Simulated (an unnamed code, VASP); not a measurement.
**Si2W in VASP and in the unnamed code**

```
Si W
1.0
     4.55154    0.00000    0.00000
    -2.27577    3.94175    0.00000
     0.00000    0.00000    6.56701
Si W
6 3
Direct
  0.83612 0.67224 0.50000
  0.16388 0.83612 0.83333
  0.67224 0.83612 0.16667
  0.16388 0.32776 0.50000
  0.83612 0.16388 0.83333
  0.32776 0.16388 0.16667
  0.00000 0.50000 0.16667
  0.50000 0.50000 0.83333
  0.50000 0.00000 0.50000
```

Alike in both runs: functional LDA; k mesh 9 × 9 × 6; occupations gaussian, width 0.01 eV; no spin polarisation.

The unnamed code relaxed the structure, and its values are those at the end. VASP's run is a single point on that final structure, the one shown.

|  | VASP | unnamed code |
| --- | --- | --- |
| version | VASP 6.6.1 | unnamed code |
| potentials or method | VASP PAW LDA potentials, release 64 (Si, W_sv) | scalar-relativistic, plane waves, PAW |
| plane-wave cutoff (eV) | 520 | 420 |
| valence electrons in the cell | 66 | 66 |

```tsv
	VASP	unnamed code	unnamed code less VASP
gap on the k mesh at the Fermi level (eV)	0.12	0.12	+0.004
least direct gap on the mesh (eV)	0.68	0.68	0.000
pressure (GPa)	0.7	0.0	-0.72
rms of the force components (eV/Å)	0.004	0.000	-0.0034
```

The unnamed code warns that its potentials were made for another functional, while VASP's fit it. LDA's correlation is that of Perdew and Zunger in VASP and of Perdew and Wang (1992) in the unnamed code.

Neither program's run includes spin-orbit coupling.

Time and hardware:

- unnamed code: 30 s of wall time on 4 threads of an Arm Neoverse N1, started by `dft run input.yaml --threads 4 --pin off --max-ram 8192MiB --backend cpu --events-out ev --progress --plain --runs-dir out`.

Each run was timed once on a shared host, so it is rough. The unnamed code's time covers its whole relaxation, of 2 steps. The unnamed code was a development build. These times show the scale of the cost.
